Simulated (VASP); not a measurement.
# Ba2Tl5V3O12 (P-3m1) in VASP: further runs, part 2 of 2

VASP 6.6.1. Earlier steps stand in the parts before.

## (3) Single point, PBE, collinear spin, ferromagnetic start (17.75 Å³/atom)

This run uses another cell than the first one, of 17.75 Å³/atom.

INCAR reads:

```
SYSTEM = Ba2Tl5V3O12
PREC     = Accurate       ! precision mode
ENCUT    = 520            ! plane-wave cutoff, eV
EDIFF    = 1E-6           ! SCF threshold, eV
ISMEAR   = -1             ! smearing method
SIGMA    = 0.05           ! smearing width, eV
LREAL    = Auto         
LASPH    = .True.         ! aspherical terms in the spheres
NELM     = 150            ! most SCF steps
ALGO     = Normal         ! electronic algorithm
ISIF     = 2              ! what is computed and relaxed
LWAVE    = .False.        ! write WAVECAR
LCHARG   = .True.         ! write CHGCAR
ISPIN    = 2              ! spin polarisation
MAGMOM   = 0 0 2 2 2 0 0 0 0 0 0 0 0 0 0 0 0 0 0 0 0 0 ! initial moments
LORBIT   = 11             ! projections on sites
LMAXMIX  = 4              ! l up to which the mixer works
GGA      = PE             ! functional
LVHAR    = .True.       
NBANDS   = 119            ! bands
KPAR     = 4
```

KPOINTS reads:

```
Automatic mesh
0
Gamma
  3 3 3
  0 0 0
```

POSCAR reads:

```
Ba2Tl5V3O12
1.0
    8.0994821094      0.0000000000      0.0000000000
   -4.0497460211      7.0143642095      0.0000000000
    0.0000000000      0.0000000000      6.8748270567
Ba V Tl O
2 3 5 12
Direct
    0.0000000000      0.0000000000      0.2355200000
    0.0000000000      0.0000000000      0.7644800000
    0.5000000000      0.0000000000      0.0000000000
    0.0000000000      0.5000000000      0.0000000000
    0.5000000000      0.5000000000      0.0000000000
    0.5000000000      0.0000000000      0.5000000000
    0.0000000000      0.5000000000      0.5000000000
    0.5000000000      0.5000000000      0.5000000000
    0.3333300000      0.6666700000      0.2248900000
    0.6666700000      0.3333300000      0.7751100000
    0.3389000000      0.3433400000      0.8144400000
    0.6566600000      0.9955600000      0.8144400000
    0.0044400000      0.6611000000      0.8144400000
    0.3433400000      0.3389000000      0.1855600000
    0.9955600000      0.6566600000      0.1855600000
    0.6611000000      0.0044400000      0.1855600000
    0.6611000000      0.6566600000      0.1855600000
    0.3433400000      0.0044400000      0.1855600000
    0.9955600000      0.3389000000      0.1855600000
    0.6566600000      0.6611000000      0.8144400000
    0.0044400000      0.3433400000      0.8144400000
    0.3389000000      0.9955600000      0.8144400000
```

Potentials or basis: VASP PAW PBE potentials, release 64 (Ba_sv, V_sv, Tl_d, O).

Launch:

```console
> cat potpaw_PBE.64/Ba_sv/POTCAR potpaw_PBE.64/V_sv/POTCAR potpaw_PBE.64/Tl_d/POTCAR potpaw_PBE.64/O/POTCAR > POTCAR
> mpirun -np 4 vasp_std > vasp.out
```

OUTCAR:

```text
SYSTEM = Ba2Tl5V3O12
   PREC = Accurate
   ENCUT = 520
   EDIFF = 1E-6
   ISMEAR = -1
   LREAL = Auto
   LASPH = .True.
   NELM = 150
   ISIF = 2
   ISPIN = 2
   LORBIT = 11
   GGA = PE

 ion  position               nearest neighbor table
   1  0.000  0.000  0.236-  18 2.78  16 2.78  14 2.78  17 2.78  19 2.78  15 2.78   2 3.24   2 3.64
                             6 4.44   6 4.44   8 4.44   8 4.44   7 4.44   7 4.44
   2  0.000  0.000  0.764-  12 2.78  22 2.78  20 2.78  11 2.78  13 2.78  21 2.78   1 3.24   1 3.64
                             6 4.44   6 4.44   8 4.44   8 4.44   7 4.44   7 4.44
   3  0.500  0.000  0.000-  16 1.81  22 1.81  18 1.81  12 1.81   9 2.80  10 2.80   6 3.44   6 3.44

   4  0.000  0.500  0.000-  15 1.81  21 1.81  19 1.81  13 1.81   9 2.80  10 2.80   7 3.44   7 3.44

   5  0.500  0.500  0.000-  11 1.81  17 1.81  14 1.81  20 1.81   9 2.80  10 2.80   8 3.44   8 3.44

   6  0.500  0.000  0.500-  16 2.52  22 2.52  18 2.52  12 2.52   9 3.01  10 3.01   3 3.44   3 3.44
                             7 4.05   7 4.05   8 4.05   8 4.05   1 4.44   1 4.44   2 4.44   2 4.44
[... 2561 lines left out ...]
 -----------------------------------------------------------------------------------
    total drift:                                0.000000     -0.000000      0.000000

  FREE ENERGIE OF THE ION-ELECTRON SYSTEM (eV)
  ---------------------------------------------------
  free  energy   TOTEN  =      -127.5397830636 eV

  energy  without entropy=     -127.4639725765  energy(sigma->0) =     -127.50187782

 total charge

# of ion       s       p       d       tot
------------------------------------------
    1        1.994   5.611   0.260   7.866
    2        1.994   5.611   0.260   7.866
    3        2.298   6.402   3.023  11.723
    4        2.298   6.402   3.023  11.723
    5        2.298   6.402   3.023  11.723
    6        1.099   0.318   9.709  11.126
[... 14 lines left out ...]
   21        1.589   3.352   0.000   4.941
   22        1.589   3.352   0.000   4.941
--------------------------------------------------
tot         35.483  72.540  58.088 166.112

 magnetization (x)

# of ion       s       p       d       tot
------------------------------------------
    1       -0.000   0.000  -0.000  -0.000
    2       -0.000   0.000  -0.000  -0.000
    3        0.000   0.000   0.000   0.000
    4        0.000   0.000   0.000   0.000
    5        0.000   0.000   0.000   0.000
    6        0.000   0.000   0.000   0.000
[... 14 lines left out ...]
   21       -0.000  -0.000   0.000  -0.000
   22       -0.000  -0.000   0.000  -0.000
--------------------------------------------------
tot          0.000  -0.000   0.000   0.000
```

Run time: 9.5 min. Hardware: 4 MPI ranks of Intel Xeon Platinum 8375C at 2.90GHz (Ice Lake), shared host; peak memory 1 GiB.

What came out:

```yaml
Free_energy: -127.5398 eV
Pressure: 2.6 GPa
Largest_force: 0.347 eV/Å
Band_gap_on_the_k_mesh: zero (filled and empty bands overlap)
Net_moment: 0.00 μB per cell
Valence_electrons_inside_the_program's_atomic_spheres: Ba 7.87; V 11.72; Tl 11.13, 11.27 (each value once); O 4.94
```

Forces on the atoms (eV/Å):
```
Ba   0.000  0.000  0.196
Ba   0.000  0.000 -0.196
V    0.000  0.000  0.000
V    0.000  0.000  0.000
V    0.000  0.000  0.000
Tl   0.000  0.000  0.000
Tl   0.000  0.000  0.000
Tl   0.000  0.000  0.000
Tl   0.000  0.000  0.040
Tl   0.000  0.000 -0.040
O   -0.162 -0.189 -0.242
O    0.245 -0.046 -0.242
O   -0.083  0.235 -0.242
O   -0.083 -0.235  0.242
O   -0.162  0.189  0.242
O    0.245  0.046  0.242
O    0.162  0.189  0.242
O   -0.245  0.046  0.242
O    0.083 -0.235  0.242
O    0.083  0.235 -0.242
O    0.162 -0.189 -0.242
O   -0.245 -0.046 -0.242
```

Levels at points of the mesh, in eV from the Fermi level:
Spin up:
```csv
k point,band 93,band 94,band 95,band 96,band 97,band 98,band 99,band 100,band 101,band 102
"(0.00, 0.00, 0.00)",-1.34,-1.00,-0.79,-0.79,-0.65,-0.42,-0.06,0.54,0.54,0.66
```
Spin down:
```
           k point  band 95  band 96  band 97  band 98  band 99  band 100
(0.00, 0.00, 0.00)    -0.79    -0.79    -0.65    -0.42    -0.06      0.54
```

Caveat: the moments typed at the start vanished in this run; spin-orbit coupling is left out, which moves the levels of the heavy elements; semilocal functionals often make such compounds metallic where correlation or magnetic order opens a gap, which also shifts bond lengths. With open d or f shells a metallic result of PBE can be an artefact of self-interaction; +U or a hybrid may open a gap.
